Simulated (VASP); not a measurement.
ZrWSe3, 5 atoms in the cell. The structure is trigonal, space group P3m1 (No. 156). The conventional cell has a = 3.403 Å, b = 3.403 Å, c = 10.651 Å, α = 90.00°, β = 90.00°, γ = 120.00°. Within 3.5 Å of Zr (site symmetry 3m) lie 6 Se at 2.63 to 2.93 Å and 6 Zr at 3.40 Å. W (site symmetry 3m) has 6 Se at 2.55 to 2.68 Å and 6 W at 3.40 Å within 3.5 Å. Se (site symmetry 3m) has 3 Zr at 2.63 Å and 6 Se at 3.40 Å within 3.5 Å. Se (site symmetry 3m) has 3 W at 2.68 Å and 3 Zr at 2.93 Å and 7 Se at 3.40 to 3.44 Å within 3.5 Å. Se (site symmetry 3m) has 3 W at 2.55 Å and 7 Se at 3.40 to 3.44 Å within 3.5 Å. 

| Item | Value |
| --- | --- |
| Program | VASP 6.6.1 |
| Task | single point |
| Functional | PBE |
| Potentials or basis | VASP PAW PBE potentials, release 64 (Zr_sv, W_sv, Se) |
| Cutoff | 500 eV |
| k mesh | 4 × 4 × 2 |
| Occupations | gaussian, width 0.15 eV |
| Spin | no spin polarisation |
| Dipole correction | no |
| Further INCAR settings | ALGO = Normal; EDIFF = 1e-06; NBANDS = 30 |

Potentials or basis: VASP PAW PBE potentials, release 64 (Zr_sv, W_sv, Se).

The run is started by

```sh
$ cat potpaw_PBE.64/Zr_sv/POTCAR potpaw_PBE.64/W_sv/POTCAR potpaw_PBE.64/Se/POTCAR > POTCAR
$ mpirun -np 1 vasp_std > vasp.out
```

Hardware: 1 thread of Intel(R) Xeon(R) Processor (Emerald Rapids), on a shared host.

Question: How long does it take, and how much memory?

Answer: It took 74 s on 1 thread of Intel(R) Xeon(R) Processor (Emerald Rapids), on a shared host, peak memory 0.25 GiB. Counts: scf iterations 15, k points 8.
